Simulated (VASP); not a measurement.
A run of VASP 6.6.1 is set up as follows.

Contents of INCAR:

```
PREC = Accurate ; ENCUT = 520
EDIFF = 1E-7 ; ISMEAR = 0
SIGMA = 0.01 ; LREAL = Auto
LASPH = T ; NELM = 150
ALGO = Normal ; ISIF = 2
LWAVE = F ; LCHARG = F
ISPIN = 2 ; MAGMOM = 0 0 0 0 0 0 0 0 0 0 0 0 0 0 0 0 0 0 0 0.01 0 0 0 0 0 0 0 0 0 0 0.01 0 0 0 0 0 0 0 0 0 0 0 0 0 0 0 0 0 0 0 0 0 0 0.2 0.04 0 0.04 0 0 0 0 0 0 0.01 0 0 0 0 0 0 0 0 0 0 0 0 0 0 0 0 0 0 0 0 0 0 0 0 0 0 0 0 0 0 0 0 0 0 0 0 0 0 0 0 0 0 0 0 0 0 0 0 0 0 0 0 0 0 0 0 0 0 0 0 0 0 0.01 0 0 0 0 0 0 0 0 0 0 0 0 0 0 0 0 0 0 0 0 0 0 0 0.01 0 0.01 0 0 0 0 0 0 0.01 0 0 0 0 0.01 0 0 0 0 0 0 0 0 0 0 0 0 0 0 0 0 0 0 0 0 0 0 0 0 0 0 0 0 0 0 0 0 0 0 0 0 0 0 0 0 0 0 0 0 0 0 0 0 0 0
LORBIT = 11 ; NUPDOWN = 1.0
GGA = PE ; NELECT = 859.0
NBANDS = 546 ; LUSENCCL = F
```

File KPOINTS:

```
Automatic mesh
0
Gamma
  1 1 1
```

Contents of POSCAR:

```
BeB107N107
1.0
   10.8723311500      0.0000000000      0.0000000000
    0.0000000000      0.0000000000    -10.8723311500
    0.0000000000     10.8723311500      0.0000000000
B N Be
107 107 1
Direct
    0.0000714840      0.0000520764     -0.0000643855
    0.0001649161      0.1669744280      0.1667564973
    0.1667044013      0.0004065262      0.1665840999
    0.1670672860      0.1671050787     -0.0001669276
    0.0000004621      0.0004087085      0.3332865258
    0.0004507748      0.1672571611      0.5000810532
[... 207 lines left out ...]
    0.9166570839      0.9164819190      0.9166509742
    0.4909211811      0.4929486588      0.6575233505
```

Potentials or basis: VASP PAW PBE potentials, release 64 (B, N, Be).

Launch:

```console
$ cat potpaw_PBE.64/B/POTCAR potpaw_PBE.64/N/POTCAR potpaw_PBE.64/Be/POTCAR > POTCAR
$ mpirun -np 1 vasp_gam > vasp.out
```

Q: Predict the largest force.

A: 0.033 eV/Å.

Caveat: the k points lie up to 0.58 Å⁻¹ apart; the cell carries a net charge on a neutralising background, which shifts energy and pressure; the total moment is fixed, so each spin has its own Fermi level and the state may be an excited one.

Time and hardware: the PBE single point behind this (215 atoms in its input) needed 7.2 min on one NVIDIA H100 GPU, with one MPI rank of Intel Xeon 8481C. The host was shared with other jobs.
